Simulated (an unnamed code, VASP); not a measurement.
**InGaN: VASP beside the unnamed code**

```xyz
3
Lattice="4.0760 0.0000 0.0000 0.0000 4.0760 0.0000 0.0000 0.0000 3.6489" Properties=species:S:1:pos:R:3 pbc="T T T"
In    0.0000    0.0000    1.8244
Ga    2.0380    2.0380    0.0000
N     0.0000    0.0000    0.0000
```

Alike in both runs: task relaxation of cell and atoms; functional PBE; k mesh 4 × 4 × 6; occupations gaussian, width 0.1 eV; no spin polarisation.

```csv
,VASP,unnamed code
version,VASP 6.6.1,unnamed code
potentials or method,"VASP PAW PBE potentials, release 64 (In_d, Ga_d, N), cutoff 600 eV","scalar-relativistic, plane waves, PAW"
valence electrons in the cell,31,31
```

```csv
,VASP,unnamed code,unnamed code less VASP
"gap on the k mesh at the Fermi level, each at its own relaxed structure (eV)",none,none,-
relaxed volume (Å³/atom),16.07,17.04,+0.971
relaxed cell length with the largest relative difference (Å),5.549,5.952,+0.4029
```

A gap of «none» marks a metal or a gap that the smearing closes. One of these differences is far larger than is usual between the two programs; its cause wasn't traced.

The k mesh is coarse, so the values compare programs but aren't converged. Noted on VASP's run: the volume moved by over 15 %.

How long it took:

|  | VASP | unnamed code |
| --- | --- | --- |
| wall time | not given | 122 s |
| run on | 1 core | 1 thread |
| processor | Intel Xeon 6975P-C (Granite Rapids) | Intel Xeon at 2.5 GHz (Skylake/Cascade Lake) |
| launch command | `mpirun -np 1 vasp_std > vasp.out` | `dft run input.yaml --threads 1 --pin off --max-ram 2560MiB --backend cpu --events-out ev --progress --plain --runs-dir out` |

Each run was timed once on a shared host, so it is rough. The unnamed code's time covers its whole relaxation, of 22 steps. The unnamed code was a development build.
